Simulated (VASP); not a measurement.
A run of VASP 6.6.1:

POSCAR

```
YN
1.0
    0.0000000000      2.7640911087      2.6337218759
    2.7640911087      0.0000000000      2.6337218759
    2.7640911087      2.7640911087      0.0000000000
Y N
1 1
Direct
    0.0000000000      0.0000000000      0.0000000000
    0.2500000000      0.2500000000      0.2500000000
```

INCAR.step1

```
PREC = Accurate ; ENCUT = 660
ISMEAR = 0 ; SIGMA = 0.01
LREAL = F ; LASPH = T
NELM = 120 ; NBANDS = 15
GGA = PE ; ALGO = Normal
EDIFF = 1E-5 ; LWAVE = T
LCHARG = F ; GGA_COMPAT = F
```

Contents of INCAR.step2:

```
PREC = Accurate ; ENCUT = 660
EDIFF = 1E-6 ; ISMEAR = 0
SIGMA = 0.01 ; LREAL = F
LASPH = T ; NELM = 120
ALGO = Normal ; ISIF = 2
LWAVE = F ; LCHARG = F
METAGGA = R2SCAN ; LMIXTAU = T
NBANDS = 15 ; ISTART = 1
GGA_COMPAT = F
```

The input KPOINTS:

```
Automatic mesh
0
Gamma
  8 8 8
```

Potentials or basis: VASP PAW PBE potentials, release 64 (Y_sv, N).

Command:

```bash
$ cat potpaw_PBE.64/Y_sv/POTCAR potpaw_PBE.64/N/POTCAR > POTCAR
$ cp INCAR.step1 INCAR
$ mpirun -np 1 vasp_std > vasp.out
$ cp INCAR.step2 INCAR
$ mpirun -np 1 vasp_std > vasp.out
```

Hardware: 1 thread of Intel(R) Xeon(R) Platinum 8375C CPU @ 2.90GHz (Ice Lake), with other jobs on the host.

Problem. Estimate the wall time of this run.

Solution. Wall time 2.9 min on 1 thread of Intel(R) Xeon(R) Platinum 8375C CPU @ 2.90GHz (Ice Lake) (shared host), peak memory 0.24 GiB. Counts: k points 59.
